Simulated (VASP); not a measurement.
# Al (Pm-3m) in VASP: a series of runs

Runs on Al. Level: PBE. Tasks: electric field gradients.

All numbers are computed with VASP 6.6.1; they aren't measurements. Logs are shortened: lines on timing, memory, paths and dates and some standing lists are left out, and cuts for length are marked.

## 1. The cell of the first run

The structure is cubic, space group Pm-3m (No. 221). Conventional cell: a = 2.698 Å, b = 2.698 Å, c = 2.698 Å, α = 90.00°, β = 90.00°, γ = 90.00°. Within 3.6 Å of Al (site symmetry m-3m) lie 6 Al at 2.70 Å.

## 2. Electric field gradients, PBE (volume scaled by 0.975)

File INCAR:

```
ALGO = Normal
EDIFF = 1E-8
ENCUT = 400
GGA = PE
GGA_COMPAT = False
ISIF = 2
ISMEAR = -1
LASPH = True
LCHARG = False
LEFG = True
LREAL = False
LWAVE = False
NBANDS = 8
NELM = 120
PREC = Accurate
SIGMA = 0.05
```

File KPOINTS:

```
k-points
0
Gamma
  15 15 15
```

File POSCAR:

```
Al
1.0
    2.6979505598      0.0000000000      0.0000000000
    0.0000000000      2.6979505598      0.0000000000
    0.0000000000      0.0000000000      2.6979505598
Al
1
Direct
    0.0000000000      0.0000000000      0.0000000000
```

Potentials or basis: VASP PAW PBE potentials, release 64 (Al).

Launch:

```console
$ cat potpaw_PBE.64/Al/POTCAR > POTCAR
$ mpirun -np 1 vasp_std > vasp.out
```

OUTCAR:

```text
EDIFF = 1E-8
   ENCUT = 400
   GGA = PE
   ISIF = 2
   ISMEAR = -1
   LASPH = True
   LREAL = False
   NELM = 120
   PREC = Accurate

 ion  position               nearest neighbor table
   1  0.000  0.000  0.000-

  LATTYP: Found a simple cubic cell.
 ALAT       =     2.6979505598

  Lattice vectors:

 A1 = (   2.6979505598,   0.0000000000,   0.0000000000)
 A2 = (   0.0000000000,   2.6979505598,   0.0000000000)
 A3 = (   0.0000000000,   0.0000000000,   2.6979505598)

Analysis of symmetry for initial positions (statically):
=====================================================================
 Subroutine PRICEL returns:
 Original cell was already a primitive cell.

 Routine SETGRP: Setting up the symmetry group for a
 simple cubic supercell.

 Subroutine GETGRP returns: Found 48 space group operations
 (whereof 48 operations were pure point group operations)
 out of a pool of 48 trial point group operations.

The static configuration has the point symmetry O_h .

Analysis of symmetry for dynamics (positions and initial velocities):
=====================================================================
 Subroutine PRICEL returns:
 Original cell was already a primitive cell.

 Routine SETGRP: Setting up the symmetry group for a
 simple cubic supercell.

 Subroutine GETGRP returns: Found 48 space group operations
 (whereof 48 operations were pure point group operations)
 out of a pool of 48 trial point group operations.

The dynamic configuration has the point symmetry O_h .

 Subroutine INISYM returns: Found 48 space group operations
 (whereof 48 operations are pure point group operations),
 and found     1 'primitive' translations

----------------------------------------------------------------------------------------

                                     Primitive cell

  volume of cell :      19.6382

  direct lattice vectors                    reciprocal lattice vectors
     2.697950560  0.000000000  0.000000000     0.370651714  0.000000000  0.000000000
     0.000000000  2.697950560  0.000000000     0.000000000  0.370651714  0.000000000
[... 118 lines left out ...]
 NGX is ok and might be reduce to    18
   NGX =  9   NGY =  9   NGZ =  9

 number of electron       3.0000000 magnetization

 Free energy of the ion-electron system (eV)
  ---------------------------------------------------
  ext. energy  EPLUGINS =         0.00000000
  ---------------------------------------------------
  free energy    TOTEN  =        -3.37670636 eV

  energy without entropy =       -3.37394669  energy(sigma->0) =       -3.37532652

 E-fermi :   5.8558     XC(G=0):  -9.5144

 val. band max:        5.7984937727   @ k =   0.4667   0.4667   0.2667
 cond. band min:       5.9303356940   @ k =   0.4000   0.2667   0.2667
 fundamental gap:      0.1318419212
 Fermi energy:         5.8557554332

 k-point     1 :       0.0000    0.0000    0.0000
  band No.  band energies     occupation
      1      -3.8184      2.00000
      2      13.9404      0.00000
      3      13.9404      0.00000
      4      15.2046      0.00000
      5      15.2046      0.00000
      6      15.2046      0.00000
      7      21.5864      0.00000
      8      30.2070      0.00000
[... 243 lines left out ...]
 k-point    24 :       0.3333    0.2000    0.0000
  band No.  band energies     occupation
      1      -0.8188      2.00000
      2       5.6452      1.97075
      3      10.7378      0.00000
      4      16.7248      0.00000
      5      17.7222      0.00000
      6      20.0470      0.00000
      7      23.5428      0.00000
      8      24.8701      0.00000

 [... further k-points ...]

------------------------ aborting loop because EDIFF is reached ----------------------------------------

  FORCE on cell =-STRESS in cart. coord.  units (eV):
  Direction    XX          YY          ZZ          XY          YZ          ZX
  --------------------------------------------------------------------------------------
  -------------------------------------------------------------------------------------
  Total        0.1922143      0.1922143      0.1922143      0.0000000     -0.0000000      0.0000000
  in kB       15.6817391     15.6817391     15.6817391      0.0000000     -0.0000000      0.0000000
  external PRESSURE =      15.6817391 kB  Pullay stress =       0.0000000 kB

 VOLUME and BASIS-vectors are now :
 -----------------------------------------------------------------------------
  energy-cutoff  :      400.00
  volume of cell :       19.64
      direct lattice vectors                 reciprocal lattice vectors
     2.697950560  0.000000000  0.000000000     0.370651714  0.000000000  0.000000000
     0.000000000  2.697950560  0.000000000     0.000000000  0.370651714  0.000000000
     0.000000000  0.000000000  2.697950560     0.000000000  0.000000000  0.370651714

 POSITION                                       TOTAL-FORCE (eV/Angst)
 -----------------------------------------------------------------------------------
      0.00000      0.00000      0.00000         0.000000      0.000000      0.000000
 -----------------------------------------------------------------------------------
    total drift:                               -0.000000      0.000000     -0.000000

  FREE ENERGIE OF THE ION-ELECTRON SYSTEM (eV)
  ---------------------------------------------------
  free  energy   TOTEN  =        -3.3767063568 eV

  energy  without entropy=       -3.3739466915  energy(sigma->0) =       -3.37532652

 Electric field gradients (V/A^2)
---------------------------------------------------------------------
 ion       V_xx      V_yy      V_zz      V_xy      V_xz      V_yz
---------------------------------------------------------------------
   1      -0.000    -0.000     0.000     0.000    -0.000    -0.000
---------------------------------------------------------------------

 Electric field gradients after diagonalization (V/A^2)
 (convention: |V_zz| > |V_xx| > |V_yy|)
----------------------------------------------------------------------
 ion       V_xx      V_yy      V_zz     asymmetry (V_yy - V_xx)/ V_zz
----------------------------------------------------------------------
   1      -0.000    -0.000     0.000       0.109
----------------------------------------------------------------------

           NMR quadrupolar parameters

 Cq : quadrupolar parameter    Cq=e*Q*V_zz/h
 eta: asymmetry parameters     (V_yy - V_xx)/ V_zz
 Q  : nuclear electric quadrupole moment in mb (millibarn)
----------------------------------------------------------------------
 ion       Cq(MHz)       eta       Q (mb)
----------------------------------------------------------------------
   1       0.000       0.109       1.000
----------------------------------------------------------------------
```

OSZICAR:

```text
N       E                     dE             d eps       ncg     rms          rms(c)
DAV:   1    -0.231649554586E+01   -0.23165E+01   -0.67714E+02  1992   0.149E+02
DAV:   2    -0.337798164461E+01   -0.10615E+01   -0.10455E+01  2608   0.158E+01
DAV:   3    -0.338360420193E+01   -0.56226E-02   -0.56215E-02  2376   0.123E+00
DAV:   4    -0.338362746353E+01   -0.23262E-04   -0.23262E-04  2864   0.687E-02
DAV:   5    -0.338362755690E+01   -0.93365E-07   -0.93560E-07  2424   0.287E-03    0.103E+00
DAV:   6    -0.337951160943E+01    0.41159E-02   -0.19650E-03  2360   0.169E-01    0.606E-01
DAV:   7    -0.337669598459E+01    0.28156E-02   -0.50868E-03  2352   0.264E-01    0.981E-02
DAV:   8    -0.337670720513E+01   -0.11221E-04   -0.39858E-05  2752   0.403E-02    0.115E-02
DAV:   9    -0.337670679048E+01    0.41465E-06   -0.72953E-07  2336   0.348E-03    0.114E-03
DAV:  10    -0.337670634911E+01    0.44138E-06   -0.24088E-08  2856   0.852E-04    0.774E-04
DAV:  11    -0.337670632355E+01    0.25559E-07   -0.17874E-10  1768   0.787E-05    0.251E-04
DAV:  12    -0.337670635442E+01   -0.30867E-07   -0.29228E-11  1528   0.307E-05    0.157E-05
DAV:  13    -0.337670635681E+01   -0.23935E-08   -0.16421E-12  1312   0.727E-06
   1 F= -.33767064E+01 E0= -.33753265E+01  d E =-.275967E-02
```

Run time: 13 s. Hardware: 1 thread of AMD EPYC 7R13, shared host; peak memory 0.09 GiB.

What came out:

```yaml
Free_energy: -3.3767 eV
Pressure: 1.6 GPa
```

Caveat: without QUAD_EFG the Cq values of the log hold for a quadrupole moment of 1 mb, not for the nuclei.

## 3. Electric field gradients, PBE (volume scaled by 1.025)

File INCAR:

```
PREC = Accurate
ENCUT = 400
EDIFF = 1E-8
ISMEAR = -1
SIGMA = 0.05
LREAL = F
LASPH = T
NELM = 120
ALGO = Normal
ISIF = 2
LWAVE = F
LCHARG = F
GGA = PE
LEFG = T
NBANDS = 8
GGA_COMPAT = F
```

File KPOINTS:

```
Automatic mesh
0
Gamma
  15 15 15
```

File POSCAR:

```
Al
1.0
    2.7433027372      0.0000000000      0.0000000000
    0.0000000000      2.7433027372      0.0000000000
    0.0000000000      0.0000000000      2.7433027372
Al
1
Direct
    0.0000000000      0.0000000000      0.0000000000
```

Potentials or basis: VASP PAW PBE potentials, release 64 (Al).

Launch:

```console
$ cat potpaw_PBE.64/Al/POTCAR > POTCAR
$ mpirun -np 1 vasp_std > vasp.out
```

OUTCAR:

```text
PREC = Accurate
   ENCUT = 400
   EDIFF = 1E-8
   ISMEAR = -1
   LREAL = F
   LASPH = T
   NELM = 120
   ISIF = 2
   GGA = PE

 ion  position               nearest neighbor table
   1  0.000  0.000  0.000-

  LATTYP: Found a simple cubic cell.
 ALAT       =     2.7433027372

  Lattice vectors:

 A1 = (   2.7433027372,   0.0000000000,   0.0000000000)
 A2 = (   0.0000000000,   2.7433027372,   0.0000000000)
 A3 = (   0.0000000000,   0.0000000000,   2.7433027372)

Analysis of symmetry for initial positions (statically):
=====================================================================
 Subroutine PRICEL returns:
 Original cell was already a primitive cell.

 Routine SETGRP: Setting up the symmetry group for a
 simple cubic supercell.

 Subroutine GETGRP returns: Found 48 space group operations
 (whereof 48 operations were pure point group operations)
[... 444 lines left out ...]

 VOLUME and BASIS-vectors are now :
 -----------------------------------------------------------------------------
  energy-cutoff  :      400.00
  volume of cell :       20.65
      direct lattice vectors                 reciprocal lattice vectors
     2.743302737  0.000000000  0.000000000     0.364524114  0.000000000  0.000000000
     0.000000000  2.743302737  0.000000000     0.000000000  0.364524114  0.000000000
     0.000000000  0.000000000  2.743302737     0.000000000  0.000000000  0.364524114

 POSITION                                       TOTAL-FORCE (eV/Angst)
 -----------------------------------------------------------------------------------
      0.00000      0.00000      0.00000         0.000000      0.000000      0.000000
 -----------------------------------------------------------------------------------
    total drift:                                0.000000      0.000000     -0.000000

  FREE ENERGIE OF THE ION-ELECTRON SYSTEM (eV)
  ---------------------------------------------------
  free  energy   TOTEN  =        -3.3771469295 eV

  energy  without entropy=       -3.3743981593  energy(sigma->0) =       -3.37577254

 Electric field gradients (V/A^2)
---------------------------------------------------------------------
 ion       V_xx      V_yy      V_zz      V_xy      V_xz      V_yz
---------------------------------------------------------------------
   1      -0.000     0.000    -0.000     0.000    -0.000    -0.000
---------------------------------------------------------------------

 Electric field gradients after diagonalization (V/A^2)
 (convention: |V_zz| > |V_xx| > |V_yy|)
----------------------------------------------------------------------
 ion       V_xx      V_yy      V_zz     asymmetry (V_yy - V_xx)/ V_zz
----------------------------------------------------------------------
   1       0.000    -0.000    -0.000       0.291
----------------------------------------------------------------------

           NMR quadrupolar parameters

 Cq : quadrupolar parameter    Cq=e*Q*V_zz/h
 eta: asymmetry parameters     (V_yy - V_xx)/ V_zz
 Q  : nuclear electric quadrupole moment in mb (millibarn)
----------------------------------------------------------------------
 ion       Cq(MHz)       eta       Q (mb)
----------------------------------------------------------------------
   1      -0.000       0.291       1.000
----------------------------------------------------------------------
```

OSZICAR:

```text
N       E                     dE             d eps       ncg     rms          rms(c)
DAV:   1    -0.241372429201E+01   -0.24137E+01   -0.67398E+02  2000   0.151E+02
DAV:   2    -0.337743024780E+01   -0.96371E+00   -0.94249E+00  2528   0.147E+01
DAV:   3    -0.338372786837E+01   -0.62976E-02   -0.62953E-02  2496   0.123E+00
DAV:   4    -0.338374982635E+01   -0.21958E-04   -0.21958E-04  2640   0.625E-02
DAV:   5    -0.338374996940E+01   -0.14305E-06   -0.14320E-06  2592   0.354E-03    0.974E-01
DAV:   6    -0.337982454881E+01    0.39254E-02   -0.21828E-03  2248   0.178E-01    0.571E-01
DAV:   7    -0.337713666457E+01    0.26879E-02   -0.56121E-03  2320   0.279E-01    0.940E-02
DAV:   8    -0.337714769598E+01   -0.11031E-04   -0.44380E-05  2744   0.417E-02    0.640E-03
DAV:   9    -0.337714745173E+01    0.24426E-06   -0.64834E-07  2376   0.336E-03    0.109E-03
DAV:  10    -0.337714690166E+01    0.55007E-06   -0.27137E-08  2808   0.903E-04    0.652E-04
DAV:  11    -0.337714688811E+01    0.13553E-07   -0.17152E-10  1760   0.766E-05    0.272E-04
DAV:  12    -0.337714692644E+01   -0.38330E-07   -0.59992E-11  1392   0.422E-05    0.218E-05
DAV:  13    -0.337714692945E+01   -0.30157E-08   -0.21351E-12  1256   0.946E-06
   1 F= -.33771469E+01 E0= -.33757725E+01  d E =-.274877E-02
```

stdout:

```text
POSCAR found type information on POSCAR Al
 POSCAR found :  1 types and       1 ions
 scaLAPACK will be used
 LDA part: xc-table for (Slater+PW92), standard interpolation
 POSCAR, INCAR and KPOINTS ok, starting setup
 FFT: planning ... GRIDC
 FFT: planning ... GRID_SOFT
 FFT: planning ... GRID
 WAVECAR not read
 entering main loop
ion   1
```

Run time: 19 s. Hardware: 1 thread of AMD EPYC 7R13, shared host; peak memory 0.09 GiB.

What came out:

- Free energy: -3.3771 eV
- Pressure: -1.3 GPa

Caveat: without QUAD_EFG the Cq values of the log hold for a quadrupole moment of 1 mb, not for the nuclei.

(Part 1 of 2 ends here.)
